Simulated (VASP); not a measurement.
# Cs (Im-3m) in VASP: further runs, part 2 of 2

VASP 6.6.1. The steps go on from the part before.

### Step 6. Single point, PBEsol

This run uses another cell than the first one, of 108.29 Å³/atom.

The input, INCAR:

```
PREC = Accurate
ENCUT = 500
EDIFF = 1E-6
ISMEAR = 0
SIGMA = 0.1
LREAL = False
LASPH = True
NELM = 120
ALGO = Normal
ISIF = 2
LWAVE = False
LCHARG = True
GGA = PS
LELF = True
LVHAR = True
NBANDS = 10
GGA_COMPAT = False
```

The input, KPOINTS:

```
Automatic mesh
0
Gamma
  12 12 12
```

The input, POSCAR:

```
Cs
1.0
   -3.0027188470      3.0027188470      3.0027188470
    3.0027188470     -3.0027188470      3.0027188470
    3.0027188470      3.0027188470     -3.0027188470
Cs
1
Direct
    0.0000000000      0.0000000000      0.0000000000
```

Potentials or basis: VASP PAW PBE potentials, release 64 (Cs_sv).

On the command line:

```
cat potpaw_PBE.64/Cs_sv/POTCAR > POTCAR
mpirun -np 1 vasp_std > vasp.out
```

Run time: 26 s. Hardware: 1 thread of Intel Xeon 8481C, shared host; peak memory 0.26 GiB.

The run converged. Its results:

```
Free energy            : -0.9438 eV
Pressure               : 0.0 GPa
Band gap on the k mesh : zero (an odd number of electrons rules out a gap without spin polarisation)
```

Levels at points of the mesh, in eV from the Fermi level:
```tsv
k point	band 1	band 2	band 3	band 4	band 5	band 6	band 7	band 8	band 9
(0.00, 0.00, 0.00)	-23.81	-10.52	-10.52	-10.52	-1.74	2.54	2.54	2.54	3.45
(0.50, 0.00, 0.00)	-23.80	-10.69	-10.58	-10.52	0.01	0.94	1.64	3.30	3.94
(0.50, 0.50, 0.50)	-23.79	-10.64	-10.64	-10.64	0.61	0.61	3.16	3.16	3.16
```

Caveat: the PAW data sets were made with another functional, which shifts forces and pressure a little; spin-orbit coupling is left out, which moves the levels of the heavy elements.

### Step 7. Single point, PBEsol

This run uses another cell than the first one, of 67.49 Å³/atom.

INCAR: that of step 6 with these lines changed.

```diff
@@ -11,6 +11,4 @@
 LWAVE = False
-LCHARG = True
+LCHARG = False
 GGA = PS
-LELF = True
-LVHAR = True
 NBANDS = 10
```

The input, KPOINTS:

```
regular mesh
0
Gamma
  12 12 12
```

The input, POSCAR:

```
Cs
1.0
   -2.5648749363      2.5648749363      2.5648749363
    2.5648749363     -2.5648749363      2.5648749363
    2.5648749363      2.5648749363     -2.5648749363
Cs
1
Direct
    0.0000000000      0.0000000000      0.0000000000
```

Potentials or basis: VASP PAW PBE potentials, release 64 (Cs_sv).

On the command line:

```
cat potpaw_PBE.64/Cs_sv/POTCAR > POTCAR
mpirun -np 1 vasp_std > vasp.out
```

OUTCAR:

```text
PREC = Accurate
   ENCUT = 500
   EDIFF = 1E-6
   ISMEAR = 0
   LREAL = False
   LASPH = True
   NELM = 120
   ISIF = 2
   GGA = PS

 ion  position               nearest neighbor table
   1  0.000  0.000  0.000-

  LATTYP: Found a body centered cubic cell.
 ALAT       =     5.1297498726

  Lattice vectors:

 A1 = (  -2.5648749363,   2.5648749363,   2.5648749363)
 A2 = (   2.5648749363,  -2.5648749363,   2.5648749363)
[... 490 lines left out ...]
      9       7.0618      0.00000
     10       8.0886      0.00000

 [... further k-points ...]

------------------------ aborting loop because EDIFF is reached ----------------------------------------

  FORCE on cell =-STRESS in cart. coord.  units (eV):
  Direction    XX          YY          ZZ          XY          YZ          ZX
  --------------------------------------------------------------------------------------
  -------------------------------------------------------------------------------------
  Total        0.8334303      0.8334303      0.8334303      0.0000000      0.0000000     -0.0000000
  in kB       19.7843274     19.7843274     19.7843274      0.0000000      0.0000000     -0.0000000
  external PRESSURE =      19.7843274 kB  Pullay stress =       0.0000000 kB

 VOLUME and BASIS-vectors are now :
 -----------------------------------------------------------------------------
  energy-cutoff  :      500.00
  volume of cell :       67.49
      direct lattice vectors                 reciprocal lattice vectors
    -2.564874936  2.564874936  2.564874936     0.000000000  0.194941279  0.194941279
     2.564874936 -2.564874936  2.564874936     0.194941279  0.000000000  0.194941279
     2.564874936  2.564874936 -2.564874936     0.194941279  0.194941279  0.000000000

 POSITION                                       TOTAL-FORCE (eV/Angst)
 -----------------------------------------------------------------------------------
      0.00000      0.00000      0.00000         0.000000      0.000000     -0.000000
 -----------------------------------------------------------------------------------
    total drift:                                0.000000      0.000000     -0.000000

  FREE ENERGIE OF THE ION-ELECTRON SYSTEM (eV)
  ---------------------------------------------------
  free  energy   TOTEN  =        -0.7581553234 eV

  energy  without entropy=       -0.7512556285  energy(sigma->0) =       -0.75470548
```

OSZICAR:

```text
N       E                     dE             d eps       ncg     rms          rms(c)
DAV:   1     0.462924411525E+02    0.46292E+02   -0.32710E+03  1440   0.651E+02
DAV:   2     0.297666244240E+01   -0.43316E+02   -0.42297E+02  1772   0.115E+02
DAV:   3    -0.732614515484E+00   -0.37093E+01   -0.37018E+01  1656   0.367E+01
DAV:   4    -0.767035694007E+00   -0.34421E-01   -0.34415E-01  1828   0.421E+00
DAV:   5    -0.767151413737E+00   -0.11572E-03   -0.11572E-03  1774   0.220E-01    0.311E-01
DAV:   6    -0.760352738043E+00    0.67987E-02   -0.81108E-03  1618   0.426E-01    0.164E-01
DAV:   7    -0.758086035725E+00    0.22667E-02   -0.86062E-03  1562   0.445E-01    0.644E-02
DAV:   8    -0.758154868751E+00   -0.68833E-04   -0.12325E-04  1598   0.898E-02    0.586E-03
DAV:   9    -0.758155323395E+00   -0.45464E-06   -0.54284E-07  1826   0.533E-03
   1 F= -.75815532E+00 E0= -.75470548E+00  d E =-.689969E-02
```

Wall time 14 s (1 thread of Intel Xeon 8481C, shared host); peak memory 0.19 GiB.

Results:

```
Free energy            : -0.7582 eV
Pressure               : 2.0 GPa
Band gap on the k mesh : zero (an odd number of electrons rules out a gap without spin polarisation)
```

Caveat: the PAW data sets were made with another functional, which shifts forces and pressure a little; spin-orbit coupling is left out, which moves the levels of the heavy elements.

### Step 8. Summary

```csv
task,cell,k mesh,gap on the mesh (eV),pressure (GPa)
single point,"a = 4.226 Å, angles 109.5°, 1 atom",12 × 12 × 12,none,3.0
single point,"a = 4.442 Å, angles 109.5°, 1 atom",10 × 10 × 10,none,2.0
relaxation of cell and atoms,"relaxed to 4 GPa from a = 4.030 Å, angles 109.5°, 1 atom",12 × 12 × 12,none,4.0
single point,"a = 4.030 Å, angles 109.5°, 1 atom",12 × 12 × 12,none,4.0
single point,"a = 5.201 Å, angles 109.5°, 1 atom",12 × 12 × 12,none,0.0
single point,"a = 4.442 Å, angles 109.5°, 1 atom",12 × 12 × 12,none,2.0
```

Alike in all rows: level PBEsol; potentials or basis VASP PAW PBE potentials, release 64 (Cs_sv); no spin polarisation; cutoff (eV) 500; smearing gaussian 0.1 eV.

Caveats: the PAW data sets were made with another functional, which shifts forces and pressure a little; spin-orbit coupling is left out, which moves the levels of the heavy elements; the cell is relaxed towards a set pressure, so the run minimises the enthalpy, not the energy (at least some runs); the cell stands under pressure (at least some runs).

Absolute energies hang on the potentials; compare differences alone.
